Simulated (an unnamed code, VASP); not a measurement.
**Two plane-wave programs on CuAu**

Contents of POSCAR:

```
CuAu
1.0
    2.7533711214      0.0000000000      0.0000000000
    0.0000000000      2.7533711214      0.0000000000
    0.0000000000      0.0000000000      3.6097748106
Au Cu
1 1
Direct
    0.0000000000      0.0000000000      0.0000000000
    0.5000000000      0.5000000000      0.5000000000
```

INCAR.step1

```
ALGO = Normal
EDIFF = 1E-5
ENCUT = 520
GGA = PE
ISIF = 2
ISMEAR = -1
LASPH = T
LCHARG = F
LREAL = F
LWAVE = T
NBANDS = 18
NELM = 80
PREC = Accurate
SIGMA = 0.05
```

File INCAR.step2:

```
AEXX = 0.25
ALGO = Normal
EDIFF = 1E-6
ENCUT = 520
GGA = PE
ISIF = 2
ISMEAR = -1
ISTART = 1
LASPH = T
LCHARG = F
LHFCALC = T
LREAL = F
LWAVE = F
NBANDS = 18
NELM = 80
PREC = Accurate
PRECFOCK = Normal
SIGMA = 0.05
```

The input KPOINTS:

```
k-points
0
Gamma
  6 6 4
```

File input.yaml:

```yaml
crystal:
  lattice:
    - [2.7533711214, 0.0, 0.0]
    - [0.0, 2.7533711214, 0.0]
    - [0.0, 0.0, 3.6097748106]
  atoms:
    - { symbol: Au, position: [0.0, 0.0, 0.0] }
    - { symbol: Cu, position: [0.5, 0.5, 0.5] }
hamiltonian:
  xc: pbe0
  pseudopotentials: { kind: paw }
kpoints:
  mp_grid: { grid: [6, 6, 4] }
scf:
  occupations: { method: fermi_dirac, width: 0.05 }
output:
  forces: true
  stress: true
  eigenvalues: true
  write_density: true
  write_potential: true
  elf: true
  volumetric_format: npy
```

Alike in both runs: task single point; functional PBE0; k mesh 6 × 6 × 4; occupations fermi-dirac, width 0.05 eV; no spin polarisation.

```csv
,VASP,unnamed code
version,VASP 6.6.1,unnamed code
potentials or method,"VASP PAW PBE potentials, release 64 (Au, Cu)",unnamed-code PAW
plane-wave cutoff (eV),520,420
valence electrons in the cell,22,38
```

|  | VASP | unnamed code | unnamed code less VASP |
| --- | --- | --- | --- |
| gap on the k mesh at the Fermi level (eV) | none | none | - |
| pressure (GPa) | 14.0 | 13.5 | -0.44 |
| traceless stress, the component that is largest in VASP (GPa) | -1.02 | -3.50 | -2.478 |

A gap of «none» marks a metal or a gap that the smearing closes. VASP's potentials hold 22 valence electrons a cell and the unnamed code's 38, so a difference there can come from the potentials and not from the codes.

The k mesh is coarse, so the values compare programs but aren't converged. Neither program's run includes spin-orbit coupling.

Time and hardware:

|  | VASP | unnamed code |
| --- | --- | --- |
| wall time | not given | 22 s |
| run on | 1 core | 2 threads |
| processor | AMD EPYC 7R13 (Zen 3) | AMD EPYC 7R13 (Zen 3) |
| GPUs | none | 1 NVIDIA H100 GPU |
| launch command | `mpirun -np 1 vasp_std > vasp.out` | not recorded |

Each run was timed once on a shared host, so it is rough. A time includes anything else that the run computed. The unnamed code was a development build.
